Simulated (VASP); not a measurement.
# Na4AlO: relaxation of cell and atoms with PBE

The system is Na4AlO.

```
Na Al O
1.0
     0.00000    3.75268    3.75268
     3.75268    0.00000    3.75268
     3.75268    3.75268    0.00000
Na Al O
4 1 1
Cartesian
  2.8305 4.6749 4.6749
  2.8305 2.8305 2.8305
  4.6749 2.8305 4.6749
  4.6749 4.6749 2.8305
  5.6290 5.6290 5.6290
  0.0000 0.0000 0.0000
```

The cell was generated, and may not be a known phase.

```yaml
Program: VASP 6.6.1
Task: relaxation of cell and atoms
Functional: PBE
Potentials_or_basis: VASP PAW PBE potentials, release 64 (Na_pv, Al, O)
Cutoff: 600 eV
k_mesh: 4 × 4 × 4
Occupations: gaussian, width 0.2 eV
Spin: no spin polarisation
Dipole_correction: no
Further_INCAR_settings: ALGO = Normal; EDIFF = 1e-07; IBRION = 2; EDIFFG = -0.08; NSW = 36; ISIF = 3
```

- Relaxed volume: 23.87 Å³/atom
- Relaxed cell: a = 5.873 Å, b = 5.873 Å, c = 5.873 Å, α = 60.00°, β = 60.00°, γ = 60.00°
- Space group after relaxing (to 0.1 Å): F-43m (No. 216)
- Energy gained by relaxing: 141.7 meV/atom
- Ionic steps: 7
- Pressure after relaxing: 0.0 GPa
- Largest force after relaxing: 0.013 eV/Å
- Band gap on the k mesh: zero (an odd number of electrons rules out a gap without spin polarisation)

Forces in eV/Å, atoms in the order of the input:
```
Na   0.007 -0.007 -0.007
Na   0.007  0.007  0.007
Na  -0.007  0.007 -0.007
Na  -0.007 -0.007  0.007
Al   0.000  0.000  0.000
O    0.000  0.000  0.000
```

Step by step:
```
step  energy change (eV)  largest force (eV/Å)  pressure (GPa)  volume (Å³)
   1              0.0000                0.6646            9.04       105.69
   2             -0.6445                0.1036            3.54       121.64
   3             -0.8147                0.1848            1.08       134.34
   4             -0.8293                0.2663            0.43       139.16
   5             -0.8296                0.2841            0.28       140.33
   6             -0.8450                0.1424            0.11       141.81
   7             -0.8501                0.0129           -0.03       143.24
```

Final structure:
```
Na Al O
1.0
     0.00000    4.15281    4.15281
     4.15281    0.00000    4.15281
     4.15281    4.15281    0.00000
Na Al O
4 1 1
Direct
  0.87695 0.37435 0.37435
  0.37435 0.37435 0.37435
  0.37435 0.87695 0.37435
  0.37435 0.37435 0.87695
  0.75000 0.75000 0.75000
  0.00000 0.00000 0.00000
```

Levels at points of the mesh, in eV from the Fermi level:
```tsv
k point	band 15	band 16	band 17	band 18	band 19	band 20	band 21	band 22
(0.00, 0.00, 0.00)	-1.24	-1.24	-1.24	-0.02	0.55	0.55	0.55	2.43
(0.50, 0.00, 0.00)	-2.44	-1.36	-1.36	-0.39	0.56	0.56	0.98	2.41
(0.50, 0.50, 0.00)	-1.70	-1.68	-1.68	-1.30	0.34	0.66	0.66	2.00
```

Run time: 3.7 min on 1 thread of Intel Xeon 8481C, on a shared host, peak memory 0.27 GiB.

Caveat: the k points lie up to 0.33 Å⁻¹ apart in the final cell, too coarse for converged energies and pressures of a metal; the volume moved by over 15 % at a fixed basis, so the end points are rough.
